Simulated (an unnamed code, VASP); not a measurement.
ScB4: VASP beside the unnamed code

```
Sc B
1.0
     4.75719    0.00000    0.00000
    -2.37860    4.11985    0.00000
     0.00000    0.00000    4.75857
Sc B
2 8
Direct
  0.33333 0.66667 0.00000
  0.66667 0.33333 0.00000
  0.41812 0.83625 0.50000
  0.16375 0.58188 0.50000
  0.41812 0.58188 0.50000
  0.58188 0.16375 0.50000
  0.83625 0.41812 0.50000
  0.58188 0.41812 0.50000
  0.00000 0.00000 0.33128
  0.00000 0.00000 0.66872
```

Alike in both runs: task single point; functional PBE; k mesh 6 × 6 × 4; occupations gaussian, width 0.1 eV; no spin polarisation.

|  | VASP | unnamed code |
| --- | --- | --- |
| version | VASP 6.6.1 | unnamed code |
| potentials or method | VASP PAW PBE potentials, release 64 (Sc_sv, B) | scalar-relativistic, plane waves, PAW |
| plane-wave cutoff (eV) | 520 | 420 |
| valence electrons in the cell | 46 | 46 |

|  | VASP | unnamed code | unnamed code less VASP |
| --- | --- | --- | --- |
| gap on the k mesh at the Fermi level (eV) | none | none | - |
| rms of the force components (eV/Å) | 11.342 | 11.057 | -0.2856 |

Atom by atom the forces differ by 0.286 eV/Å (rms over components). A gap of «none» marks a metal or a gap that the smearing closes. The functional is the same, so the differences come from potentials, cutoffs and numerics.

Time and hardware:

|  | VASP | unnamed code |
| --- | --- | --- |
| wall time | not given | 9.3 s |
| run on | 1 core | 1 thread |
| processor | virtual AMD Turin | Intel Xeon at 2.5 GHz (Skylake/Cascade Lake) |
| launch command | `mpirun -np 1 vasp_std > vasp.out` | `dft run input.yaml --threads 1 --pin off --max-ram 2560MiB --backend cpu --events-out ev --progress --plain --runs-dir out` |

Each run was timed once on a shared host, so it is rough. A time includes anything else that the run computed. The unnamed code was a development build.
